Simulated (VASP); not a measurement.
# Ga36N35 (a cell with a defect) in VASP: notebook, part 2 of 3

VASP 6.6.1. The steps go on from the part before.

## Step 3: Single point, PBE, collinear spin (atoms taken out, then relaxed in part)

File INCAR:

```
PREC = Accurate
ENCUT = 520
EDIFF = 1E-6
ISMEAR = 0
SIGMA = 0.01
LREAL = Auto
LASPH = T
NELM = 150
ALGO = Normal
ISIF = 2
LWAVE = F
LCHARG = F
ISPIN = 2
MAGMOM = 0.25 0 0 0 0 0 0 0 0 0 0 0 0 0 0 0 0 0 0.25 0 0 0 0.25 0 0 0 0 0 0.25 0 0 0 0 0 0 0 0 0 0 0 0 0 0 0 0 0 0 0 0 0 0 0 0 0 0 0 0 0 0 0 0 0 0 0 0 0 0 0 0 0 0
LORBIT = 11
GGA = PE
NELECT = 641.0
NBANDS = 366
LUSENCCL = F
```

File KPOINTS:

```
Automatic mesh
0
Gamma
  1 1 1
```

File POSCAR:

```
Ga36N35
1.0
    4.8275562240     -8.3615726561      0.0000000000
    4.8275562238      8.3615726562      0.0000000000
    0.0000000000      0.0000000000     10.4863368189
Ga N
36 35
Direct
    0.7777777778      0.2222222222      0.2411154443
    0.7777777778      0.2222222222      0.7505004862
    0.4441182236      0.2228651545      0.2495501756
    0.4443109539      0.2225972684      0.7497439610
    0.1120802642      0.2228651545      0.2495501756
    0.1116196478      0.2225972684      0.7497439610
    0.7771348455      0.5558817764      0.2495501756
    0.7774027316      0.5556890461      0.7497439610
    0.4444444444      0.5555555556      0.2498904625
    0.4444444444      0.5555555556      0.7501491851
    0.1120802642      0.5558817764      0.2495501756
    0.1116196478      0.5556890461      0.7497439610
    0.7771348455      0.8879197358      0.2495501756
    0.7774027316      0.8883803522      0.7497439610
    0.4441182236      0.8879197358      0.2495501756
    0.4443109539      0.8883803522      0.7497439610
    0.1111111111      0.8888888889      0.2499745947
    0.1111111111      0.8888888889      0.7502891420
    0.5536321423      0.1101494045      0.5005515298
    0.5551745755      0.1109206211      0.9988990334
    0.2218609365      0.1103885396      0.5003455900
    0.2221651914      0.1109970495      1.0000672312
    0.8898505955      0.1101494045      0.5005515298
    0.8890793789      0.1109206211      0.9988990334
    0.5551381988      0.4448618012      0.5004784793
    0.5555413145      0.4444586855      0.9998665624
    0.2230569357      0.4448618012      0.5004784793
    0.2222507044      0.4444586855      0.9998665624
    0.8898505955      0.4463678577      0.5005515298
    0.8890793789      0.4448254245      0.9988990334
    0.5551381988      0.7769430643      0.5004784793
    0.5555413145      0.7777492956      0.9998665624
    0.2218609365      0.7781390635      0.5003455900
    0.2221651914      0.7778348086      1.0000672312
    0.8896114604      0.7781390635      0.5003455900
    0.8890029505      0.7778348086      1.0000672312
    0.7777777778      0.2222222222      0.9384887588
    0.4460963678      0.2227699359      0.4376013699
    0.4445805384      0.2218807655      0.9377403133
    0.1100069014      0.2227699359      0.4376013699
    0.1106335605      0.2218807655      0.9377403133
    0.7772300641      0.5539036322      0.4376013699
    0.7781192345      0.5554194616      0.9377403133
    0.4444444444      0.5555555556      0.4376720114
    0.4444444444      0.5555555556      0.9377501473
    0.1100069014      0.5539036322      0.4376013699
    0.1106335605      0.5554194616      0.9377403133
    0.7772300641      0.8899930986      0.4376013699
    0.7781192345      0.8893664395      0.9377403133
    0.4460963678      0.8899930986      0.4376013699
    0.4445805384      0.8893664395      0.9377403133
    0.1111111111      0.8888888889      0.4378209503
    0.1111111111      0.8888888889      0.9379351853
    0.5557607244      0.1112136955      0.1889663906
    0.5567291586      0.1116979126      0.6872040716
    0.2222808742      0.1112284150      0.1878974164
    0.2222641641      0.1111949949      0.6878330677
    0.8887863045      0.1112136955      0.1889663906
    0.8883020874      0.1116979126      0.6872040716
    0.5555321198      0.4444678802      0.1875040957
    0.5554860223      0.4445139777      0.6879419136
    0.2222690936      0.4444678802      0.1875040957
    0.2223612887      0.4445139777      0.6879419136
    0.8887863045      0.4442392756      0.1889663906
    0.8883020874      0.4432708414      0.6872040716
    0.5555321198      0.7777309064      0.1875040957
    0.5554860223      0.7776387113      0.6879419136
    0.2222808742      0.7777191258      0.1878974164
    0.2222641641      0.7777358359      0.6878330677
    0.8887715850      0.7777191258      0.1878974164
    0.8888050051      0.7777358359      0.6878330677
```

Potentials or basis: VASP PAW PBE potentials, release 64 (Ga_d, N).

The run is started by

```
$ cat potpaw_PBE.64/Ga_d/POTCAR potpaw_PBE.64/N/POTCAR > POTCAR
$ mpirun -np 1 vasp_gam > vasp.out
```

OUTCAR:

```text
PREC = Accurate
   ENCUT = 520
   EDIFF = 1E-6
   ISMEAR = 0
   LREAL = Auto
   LASPH = T
   NELM = 150
   ISIF = 2
   ISPIN = 2
   LORBIT = 11
   GGA = PE
   NELECT = 641.0

 ion  position               nearest neighbor table
   1  0.778  0.222  0.241-  58 1.94  64 1.94  54 1.94
   2  0.778  0.222  0.751-  59 1.96  65 1.96  55 1.96  37 1.97
   3  0.444  0.223  0.250-  60 1.96  56 1.96  38 1.97  54 1.97
   4  0.444  0.223  0.750-  61 1.97  57 1.97  39 1.97  55 1.98
   5  0.112  0.223  0.250-  62 1.96  56 1.96  40 1.97  58 1.97
   6  0.112  0.223  0.750-  63 1.97  57 1.97  41 1.97  59 1.98
   7  0.777  0.556  0.250-  60 1.96  70 1.96  42 1.97  64 1.97
[... 9 lines left out ...]
  17  0.111  0.889  0.250-  56 1.97  70 1.97  68 1.97  52 1.97
[... 52 lines left out ...]
  70  0.889  0.778  0.188-   7 1.96  13 1.96  36 1.97  17 1.97
  71  0.889  0.778  0.688-  35 1.97  14 1.97   8 1.97  18 1.97

  LATTYP: Found a hexagonal cell.
 ALAT       =     9.6551124478
 C/A-ratio  =     1.0860916303

  Lattice vectors:

 A1 = (   4.8275562240,  -8.3615726561,   0.0000000000)
 A2 = (   4.8275562238,   8.3615726562,   0.0000000000)
 A3 = (   0.0000000000,   0.0000000000,  10.4863368189)

Analysis of symmetry for initial positions (statically):
[... 999 lines left out ...]
 -----------------------------------------------------------------------------
  energy-cutoff  :      520.00
  volume of cell :      846.58
      direct lattice vectors                 reciprocal lattice vectors
     4.827556224 -8.361572656  0.000000000     0.103572072 -0.059797364  0.000000000
     4.827556224  8.361572656  0.000000000     0.103572072  0.059797364 -0.000000000
     0.000000000  0.000000000 10.486336819    -0.000000000  0.000000000  0.095362186

 POSITION                                       TOTAL-FORCE (eV/Angst)
 -----------------------------------------------------------------------------------
      4.82756     -4.64532      2.52842         0.000000      0.000000      0.006919
      4.82756     -4.64532      7.87000         0.000000      0.000000      0.002223
      3.21990     -1.85002      2.61687        -0.000143      0.002665     -0.004101
      3.21954     -1.85388      7.86207         0.002225      0.006118     -0.002729
      1.61697      0.92634      2.61687         0.002236     -0.001456     -0.004101
      1.61345      0.92795      7.86207         0.006411     -0.001132     -0.002729
[... 63 lines left out ...]
      8.04508     -0.92857      1.97036        -0.001274      0.000735      0.004763
      8.04532     -0.92871      7.21285         0.000170     -0.000098     -0.000498
 -----------------------------------------------------------------------------------
    total drift:                               -0.000018     -0.000012     -0.044410

  FREE ENERGIE OF THE ION-ELECTRON SYSTEM (eV)
  ---------------------------------------------------
  free  energy   TOTEN  =      -433.9398146429 eV

  energy  without entropy=     -433.9341727471  energy(sigma->0) =     -433.93699369

 total charge

# of ion       s       p       d       tot
------------------------------------------
    1        0.802   0.796  10.118  11.716
    2        0.767   0.861  10.165  11.793
    3        0.767   0.857  10.162  11.786
    4        0.770   0.854  10.159  11.783
    5        0.767   0.857  10.162  11.786
    6        0.770   0.854  10.159  11.783
[... 63 lines left out ...]
   70        1.215   2.510   0.000   3.725
   71        1.215   2.509   0.000   3.724
--------------------------------------------------
tot         70.474 118.120 365.530 554.124

 magnetization (x)

# of ion       s       p       d       tot
------------------------------------------
    1       -0.001  -0.000   0.002   0.001
    2       -0.001  -0.001   0.003   0.001
    3       -0.001   0.000   0.003   0.002
    4       -0.001  -0.001   0.004   0.002
    5       -0.001   0.000   0.003   0.002
    6       -0.001  -0.001   0.004   0.002
[... 63 lines left out ...]
   70        0.001   0.020   0.000   0.020
   71        0.001   0.022   0.000   0.022
--------------------------------------------------
tot         -0.016   0.724   0.116   0.823
```

OSZICAR:

```text
N       E                     dE             d eps       ncg     rms          rms(c)
DAV:   1     0.157494590214E+05    0.15749E+05   -0.23847E+05  1496   0.376E+03
DAV:   2     0.390145683240E+04   -0.11848E+05   -0.11352E+05  1464   0.108E+03
DAV:   3     0.223404295158E+03   -0.36781E+04   -0.34988E+04  1728   0.370E+02
[... 12 lines left out ...]
DAV:  16    -0.433939851063E+03    0.55879E-05   -0.27348E-04  2144   0.187E-01    0.584E-02
DAV:  17    -0.433939800838E+03    0.50225E-04   -0.32605E-04  2104   0.101E-01    0.143E-02
DAV:  18    -0.433939812105E+03   -0.11267E-04   -0.14095E-04  1888   0.321E-02    0.920E-03
DAV:  19    -0.433939814103E+03   -0.19981E-05   -0.17275E-05  1808   0.172E-02    0.101E-02
DAV:  20    -0.433939814643E+03   -0.53992E-06   -0.15091E-06   936   0.153E-02
   1 F= -.43393981E+03 E0= -.43393699E+03  d E =-.564190E-02  mag=     1.0000
```

stdout:

```text
Offloading initialized ...    1 GPUs detected
 POSCAR found type information on POSCAR GaN
 POSCAR found :  2 types and      71 ions
 scaLAPACK will be used selectively (only on CPU)
 LDA part: xc-table for (Slater+PW92), standard interpolation
 POSCAR, INCAR and KPOINTS ok, starting setup
 FFT: planning ... GRIDC
 FFT: planning ... GRID_SOFT
 FFT: planning ... GRID
 WAVECAR not read
 entering main loop
 the old and the new charge density differ
 old charge density:   643.00000 new  640.99993
    0.454E+01
```

It took 5.8 min on 1 × NVIDIA H100 80GB with 1 thread of AMD EPYC 7R13 (Zen 3), shared host; peak memory 1.9 GiB.

What came out:

```yaml
Free_energy: -433.9398 eV
Largest_force: 0.010 eV/Å
Net_moment: 1.00 μB per cell
Site_moments: Ga +0.00; N +0.02, +0.01, +0.03, +0.04 (each value once) μB
Valence_electrons_inside_the_program's_atomic_spheres: Ga 11.72, 11.79, 11.78, 11.69, 11.77 (each value once); N 3.73, 3.71, 3.72 (each value once)
```

Forces in eV/Å, atoms in the order of the input:
```
Ga   0.000  0.000  0.007
Ga   0.000  0.000  0.002
Ga   0.000  0.003 -0.004
Ga   0.002  0.006 -0.003
Ga   0.002 -0.001 -0.004
Ga   0.006 -0.001 -0.003
Ga   0.000  0.003 -0.004
Ga  -0.002  0.006 -0.003
Ga   0.000  0.000 -0.002
Ga   0.000  0.000  0.001
Ga   0.002 -0.001 -0.004
Ga   0.004 -0.005 -0.003
Ga  -0.002 -0.001 -0.004
Ga  -0.006 -0.001 -0.003
Ga  -0.002 -0.001 -0.004
Ga  -0.004 -0.005 -0.003
Ga   0.000  0.000  0.000
Ga   0.000  0.000 -0.004
Ga   0.000  0.000 -0.010
Ga  -0.001  0.001  0.003
Ga  -0.008 -0.005  0.003
Ga   0.001  0.001 -0.001
Ga   0.000  0.000 -0.010
Ga   0.000 -0.001  0.003
Ga   0.000  0.008  0.000
Ga   0.000  0.002  0.003
Ga   0.007 -0.004  0.000
Ga   0.002 -0.001  0.003
Ga   0.000  0.000 -0.010
Ga   0.001  0.001  0.003
Ga  -0.007 -0.004  0.000
Ga  -0.002 -0.001  0.003
Ga   0.000  0.009  0.003
Ga   0.000 -0.001 -0.001
Ga   0.008 -0.005  0.003
Ga  -0.001  0.001 -0.001
N    0.000  0.000 -0.002
N    0.002 -0.004  0.001
N   -0.002 -0.005  0.001
N   -0.002  0.004  0.001
N   -0.006  0.001  0.001
N   -0.002 -0.004  0.001
N    0.002 -0.005  0.001
N    0.000  0.000  0.003
N    0.000  0.000 -0.002
N   -0.004  0.000  0.001
N   -0.004  0.005  0.001
N    0.002  0.004  0.001
N    0.006  0.001  0.001
N    0.004  0.000  0.001
N    0.004  0.005  0.001
N    0.000  0.000  0.001
N    0.000  0.000 -0.003
N    0.007 -0.004  0.005
N    0.004 -0.003 -0.002
N    0.001  0.001  0.005
N    0.000  0.000  0.000
N    0.000  0.008  0.005
N    0.000  0.005 -0.002
N    0.000 -0.003  0.003
N    0.000 -0.004 -0.001
N   -0.003  0.002  0.003
N   -0.003  0.002 -0.001
N   -0.007 -0.004  0.005
N   -0.004 -0.003 -0.002
N    0.003  0.002  0.003
N    0.003  0.002 -0.001
N    0.000 -0.001  0.005
N    0.000  0.000  0.000
N   -0.001  0.001  0.005
N    0.000  0.000  0.000
```

Caveat: the k points lie up to 0.75 Å⁻¹ apart; the cell carries a net charge on a neutralising background, which shifts energy and pressure; the cell differs from its parent crystal (atoms taken out, then relaxed in part).

(Continued in part 3 of 3.)
